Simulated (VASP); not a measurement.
# ScAl3 (Pmmm) in VASP: further runs

Runs on ScAl3. Level: PBE. Tasks: single point.

Everything below comes from runs of VASP 6.6.1. Logs are shortened: lines on timing, memory, paths and dates and some standing lists are left out, and cuts for length are marked.

## 1. The cell of the first run

Symmetry: Pmmm, No. 47, orthorhombic system. The conventional cell has a = 4.023 Å, b = 4.105 Å, c = 4.187 Å, α = 90.00°, β = 90.00°, γ = 90.00°. Within 3.8 Å of Sc (site symmetry mmm) lie 12 Al at 2.87 to 2.93 Å. Within 3.8 Å of Al (site symmetry mmm) lie 4 Sc at 2.87 Å and 8 Al at 2.90 to 2.93 Å. Within 3.8 Å of Al (site symmetry mmm) lie 8 Al at 2.87 to 2.90 Å and 4 Sc at 2.93 Å. Within 3.8 Å of Al (site symmetry mmm) lie 8 Al at 2.87 to 2.93 Å and 4 Sc at 2.90 Å.

## 2. Single point, PBE (strain -0.0200 x Voigt [1, -1, 0, 0, 0, 0])

INCAR

```
SYSTEM = ScAl3
PREC = Accurate ; ENCUT = 520
EDIFF = 1E-7 ; ISMEAR = 0
SIGMA = 0.15 ; LREAL = .False.
LASPH = .True. ; NELM = 60
ALGO = Fast ; ISIF = 2
LWAVE = .False. ; LCHARG = .False.
GGA = PE ; NBANDS = 18
```

KPOINTS

```
regular mesh
0
Gamma
  12 12 12
  0 0 0
```

POSCAR

```
ScAl3
1.0
    4.0232239849      0.0000000000      0.0000000000
    0.0000000000      4.1874372087      0.0000000000
    0.0000000000      0.0000000000      4.1053305968
Sc Al
1 3
Direct
    0.0000000000      0.0000000000      0.0000000000
    0.5000000000      0.0000000000      0.5000000000
    0.0000000000      0.5000000000      0.5000000000
    0.5000000000      0.5000000000      0.0000000000
```

Potentials or basis: VASP PAW PBE potentials, release 64 (Sc_sv, Al).

Run with:

```
cat potpaw_PBE.64/Sc_sv/POTCAR potpaw_PBE.64/Al/POTCAR > POTCAR
mpirun -np 1 vasp_std > vasp.out
```

OUTCAR:

```text
SYSTEM = ScAl3
   PREC = Accurate
   ENCUT = 520
   EDIFF = 1E-7
   ISMEAR = 0
   LREAL = .False.
   LASPH = .True.
   NELM = 60
   ISIF = 2
   GGA = PE

 ion  position               nearest neighbor table
   1  0.000  0.000  0.000-   2 2.87   2 2.87   2 2.87   2 2.87   4 2.90   4 2.90   4 2.90   4 2.90
                             3 2.93   3 2.93   3 2.93   3 2.93
   2  0.500  0.000  0.500-   1 2.87   1 2.87   1 2.87   1 2.87   3 2.90   3 2.90   3 2.90   3 2.90
                             4 2.93   4 2.93   4 2.93   4 2.93
   3  0.000  0.500  0.500-   4 2.87   4 2.87   4 2.87   4 2.87   2 2.90   2 2.90   2 2.90   2 2.90
                             1 2.93   1 2.93   1 2.93   1 2.93
   4  0.500  0.500  0.000-   3 2.87   3 2.87   3 2.87   3 2.87   1 2.90   1 2.90   1 2.90   1 2.90
                             2 2.93   2 2.93   2 2.93   2 2.93

  LATTYP: Found a simple orthorhombic cell.
 ALAT       =     4.0232239849
 B/A-ratio  =     1.0204081633
 C/A-ratio  =     1.0408163265

  Lattice vectors:

 A1 = (  -4.0232239849,   0.0000000000,   0.0000000000)
 A2 = (   0.0000000000,   0.0000000000,   4.1053305968)
 A3 = (   0.0000000000,   4.1874372087,   0.0000000000)

Analysis of symmetry for initial positions (statically):
=====================================================================
 Subroutine PRICEL returns:
 Original cell was already a primitive cell.

 Routine SETGRP: Setting up the symmetry group for a
 simple orthorhombic supercell.

 Subroutine GETGRP returns: Found  8 space group operations
 (whereof  8 operations were pure point group operations)
 out of a pool of  8 trial point group operations.

The static configuration has the point symmetry D_2h.

Analysis of symmetry for dynamics (positions and initial velocities):
=====================================================================
 Subroutine PRICEL returns:
 Original cell was already a primitive cell.

 Routine SETGRP: Setting up the symmetry group for a
 simple orthorhombic supercell.

 Subroutine GETGRP returns: Found  8 space group operations
 (whereof  8 operations were pure point group operations)
 out of a pool of  8 trial point group operations.

The dynamic configuration has the point symmetry D_2h.

 Subroutine INISYM returns: Found  8 space group operations
 (whereof  8 operations are pure point group operations),
 and found     1 'primitive' translations

----------------------------------------------------------------------------------------

                                     Primitive cell

  volume of cell :      69.1625

  direct lattice vectors                    reciprocal lattice vectors
     4.023223985  0.000000000  0.000000000     0.248556880  0.000000000  0.000000000
     0.000000000  4.187437209  0.000000000     0.000000000  0.238809551  0.000000000
     0.000000000  0.000000000  4.105330597     0.000000000  0.000000000  0.243585742

  length of vectors
     4.023223985  4.187437209  4.105330597     0.248556880  0.238809551  0.243585742

  position of ions in fractional coordinates (direct lattice)
     0.000000000  0.000000000  0.000000000
     0.500000000  0.000000000  0.500000000
     0.000000000  0.500000000  0.500000000
     0.500000000  0.500000000  0.000000000

  ion indices of the primitive-cell ions
   primitive index   ion index
                 1           1
                 2           2
                 3           3
                 4           4

----------------------------------------------------------------------------------------

 KPOINTS: regular mesh

Automatic generation of k-mesh.
 Grid dimensions read from file:
 generate k-points for:   12   12   12

 Generating k-lattice:

  Cartesian coordinates                     Fractional coordinates (reciprocal lattice)
     0.020713073  0.000000000  0.000000000     0.083333333  0.000000000  0.000000000
     0.000000000  0.019900796  0.000000000     0.000000000  0.083333333  0.000000000
     0.000000000  0.000000000  0.020298812     0.000000000  0.000000000  0.083333333

  Length of vectors
     0.020713073  0.019900796  0.020298812

  Shift w.r.t. Gamma in fractional coordinates (k-lattice)
     0.000000000  0.000000000  0.000000000

 Subroutine IBZKPT returns following result:
 ===========================================

 Found    343 irreducible k-points:

 Following reciprocal coordinates:
            Coordinates               Weight
  0.000000  0.000000  0.000000      1.000000
  0.083333  0.000000  0.000000      2.000000
  0.166667  0.000000  0.000000      2.000000
  0.250000  0.000000  0.000000      2.000000
  0.333333  0.000000  0.000000      2.000000
  0.416667  0.000000  0.000000      2.000000
[... 16 lines left out ...]
  0.083333  0.250000  0.000000      4.000000
  0.166667  0.250000  0.000000      4.000000
 [... further k-points ...]
   k-points           NKPTS =    343   k-points in BZ     NKDIM =    343   number of bands    NBANDS=     18
   number of dos      NEDOS =    301   number of ions     NIONS =      4
   total plane-waves  NPLWV =  30720
   dimension x,y,z NGX =    30 NGY =   32 NGZ =   32
   dimension x,y,z NGXF=    60 NGYF=   64 NGZF=   64
   ions per type =               1   3
   NGX,Y,Z   is equivalent  to a cutoff of  12.40, 12.70, 12.96 a.u.
   NGXF,Y,Z  is equivalent  to a cutoff of  24.79, 25.41, 25.92 a.u.
 SYSTEM =  ScAl3
   PREC   = accura    normal or accurate (medium, high low for compatibility)
   ISTART =      0    job   : 0-new  1-cont  2-samecut
   ICHARG =      2    charge: 1-file 2-atom 10-const
   ISPIN  =      1    spin polarized calculation?
   LNONCOLLINEAR =      F non collinear calculations
   LSORBIT =      F    spin-orbit coupling
   LASPH  =      T    aspherical Exc in radial PAW
   ENCUT  =  520.0 eV  38.22 Ry    6.18 a.u.   7.48  7.79  7.63*2*pi/ulx,y,z
   NELM   =     60;   NELMIN=  2; NELMDL= -5     # of ELM steps
   EDIFF  = 0.1E-06   stopping-criterion for ELM
   LREAL  =      F    real-space projection
   EDIFFG = 0.1E-05   stopping-criterion for IOM
   NSW    =      0    number of steps for IOM
   IBRION =     -1    ionic relax: 0-MD 1-quasi-New 2-CG
   NFREE  =      0    steps in history (QN), initial steepest desc. (CG)
   ISIF   =      2    stress and relaxation
   ISYM   =      2    0-nonsym 1-usesym 2-fastsym
   POTIM  = 0.5000    time-step for ionic-motion
   TEBEG  =    0.0;   TEEND  =   0.0 temperature during run
   PSTRESS=    0.0 pullay stress
   NELECT =      20.0000    total number of electrons
   NUPDOWN=      -1.0000    fix difference up-down
   EMIN   =  10.00;   EMAX   =-10.00  energy-range for DOS
   EFERMI =   0.00;   METHOD = LEGACY
   ISMEAR =     0;   SIGMA  =   0.15  broadening in eV -4-tet -1-fermi 0-gaus
   EFERMI_NEDOS =   21; number of points for ismear=-14 and -15
   IALGO  =     68    algorithm
   IMIX   =      4    mixing-type and parameters
     AMIX     =   0.40;   BMIX     =  1.00
     AMIX_MAG =   1.60;   BMIX_MAG =  1.00
  volume/ion in A,a.u.               =      17.29       116.68
  Fermi-wavevector in a.u.,A,eV,Ry     =   1.082583  2.045786 15.945842  1.171986
  Thomas-Fermi vector in A             =   2.218628
   LORBIT       =      0    0 simple, 1 ext, 2 COOP (PROOUT), +10 PAW based schemes
   GGA     = PE    functional components
   LHFCALC =     F    Hartree Fock is set to
   AEXX    =    0.0000 exact exchange contribution
   IVDW    =     0    specifies the selected vdW correction
   LEPSILON=     F    determine dielectric tensor
   LRPA    =     F    only Hartree local field effects (RPA)
 non-spin polarized calculation
 RMM-DIIS sequential band-by-band and
 Gauss-broadening in eV      SIGMA  =   0.15
  energy-cutoff  :      520.00
  volume of cell :       69.16
 maximum number of plane-waves:      1882
 NGX is ok and might be reduce to    30

 number of electron      20.0000000 magnetization

 Free energy of the ion-electron system (eV)
  ---------------------------------------------------
  ext. energy  EPLUGINS =         0.00000000
  ---------------------------------------------------
  free energy    TOTEN  =       -19.28262563 eV

  energy without entropy =      -19.26728998  energy(sigma->0) =      -19.27495780

 E-fermi :   7.1718     XC(G=0): -10.3686

 val. band max:        7.1683383578   @ k =   0.2500   0.0833   0.0000
 cond. band min:       7.1747082340   @ k =   0.2500   0.3333   0.0000
 fundamental gap:      0.0063698762
 Fermi energy:         7.1718049403

 k-point     1 :       0.0000    0.0000    0.0000
  band No.  band energies     occupation
      1     -41.8571      2.00000
      2     -20.5691      2.00000
      3     -20.5558      2.00000
      4     -20.5418      2.00000
      5      -2.8042      2.00000
      6       4.3701      2.00000
[... 10 lines left out ...]
     17      12.3592      0.00000
     18      12.4494      0.00000

 k-point     2 :       0.0833    0.0000    0.0000
  band No.  band energies     occupation
      1     -41.8570      2.00000
      2     -20.5689      2.00000
      3     -20.5556      2.00000
      4     -20.5443      2.00000
      5      -2.7380      2.00000
      6       4.1432      2.00000
[... 10 lines left out ...]
     17      12.4133      0.00000
     18      12.4662      0.00000

 k-point     3 :       0.1667    0.0000    0.0000
  band No.  band energies     occupation
      1     -41.8567      2.00000
      2     -20.5683      2.00000
      3     -20.5551      2.00000
      4     -20.5510      2.00000
      5      -2.5408      2.00000
      6       3.2122      2.00000
[... 10 lines left out ...]
     17      12.4688      0.00000
     18      12.5676      0.00000

 k-point     4 :       0.2500    0.0000    0.0000
  band No.  band energies     occupation
      1     -41.8563      2.00000
      2     -20.5675      2.00000
      3     -20.5602      2.00000
      4     -20.5543      2.00000
      5      -2.2167      2.00000
      6       2.2227      2.00000
[... 375 lines left out ...]
      4     -20.5409      2.00000
      5      -2.2650      2.00000
      6       1.8943      2.00000
[... 10 lines left out ...]
     17      12.0786      0.00000
     18      13.3639      0.00000

 k-point    23 :       0.0833    0.2500    0.0000
  band No.  band energies     occupation
      1     -41.8566      2.00000
      2     -20.5814      2.00000
      3     -20.5547      2.00000
      4     -20.5433      2.00000
      5      -2.2012      2.00000
      6       1.9481      2.00000
[... 10 lines left out ...]
     17      11.9451      0.00000
     18      12.5523      0.00000

 k-point    24 :       0.1667    0.2500    0.0000
  band No.  band energies     occupation
      1     -41.8563      2.00000
      2     -20.5807      2.00000
      3     -20.5541      2.00000
      4     -20.5499      2.00000
      5      -2.0111      2.00000
      6       2.1063      2.00000
[... 10 lines left out ...]
     17      11.7215      0.00000
     18      12.5185      0.00000

 [... further k-points ...]
[... 5 lines left out ...]
  --------------------------------------------------------------------------------------
  -------------------------------------------------------------------------------------
  Total        1.2751048     -1.1420548      0.1153580      0.0000000      0.0000000      0.0000000
  in kB       29.5383201    -26.4561649      2.6723149      0.0000000      0.0000000      0.0000000
  external PRESSURE =       1.9181567 kB  Pullay stress =       0.0000000 kB

 VOLUME and BASIS-vectors are now :
 -----------------------------------------------------------------------------
  energy-cutoff  :      520.00
  volume of cell :       69.16
      direct lattice vectors                 reciprocal lattice vectors
     4.023223985  0.000000000  0.000000000     0.248556880  0.000000000  0.000000000
     0.000000000  4.187437209  0.000000000     0.000000000  0.238809551  0.000000000
     0.000000000  0.000000000  4.105330597     0.000000000  0.000000000  0.243585742

 POSITION                                       TOTAL-FORCE (eV/Angst)
 -----------------------------------------------------------------------------------
      0.00000      0.00000      0.00000         0.000000      0.000000      0.000000
      2.01161      0.00000      2.05267         0.000000      0.000000      0.000000
      0.00000      2.09372      2.05267         0.000000      0.000000      0.000000
      2.01161      2.09372      0.00000         0.000000      0.000000      0.000000
 -----------------------------------------------------------------------------------
    total drift:                                0.000000     -0.000000      0.000000

  FREE ENERGIE OF THE ION-ELECTRON SYSTEM (eV)
  ---------------------------------------------------
  free  energy   TOTEN  =       -19.2826256259 eV

  energy  without entropy=      -19.2672899838  energy(sigma->0) =      -19.27495780
```

Run time: 7.6 min. Hardware: 1 thread of Intel Xeon Platinum 8259CL at 2.50GHz (Skylake/Cascade Lake), shared host; peak memory 0.48 GiB.

What came out:

```
Free energy            : -19.2826 eV
Pressure               : 0.2 GPa
Band gap on the k mesh : zero (bands 10 and 11 overlap by 3.71 eV)
```

Caveat: the cell differs from its parent crystal (strain -0.0200 x Voigt [1, -1, 0, 0, 0, 0]); the stress differs along the axes, from -3 to 3 GPa.

(Part 1 of 2 ends here.)
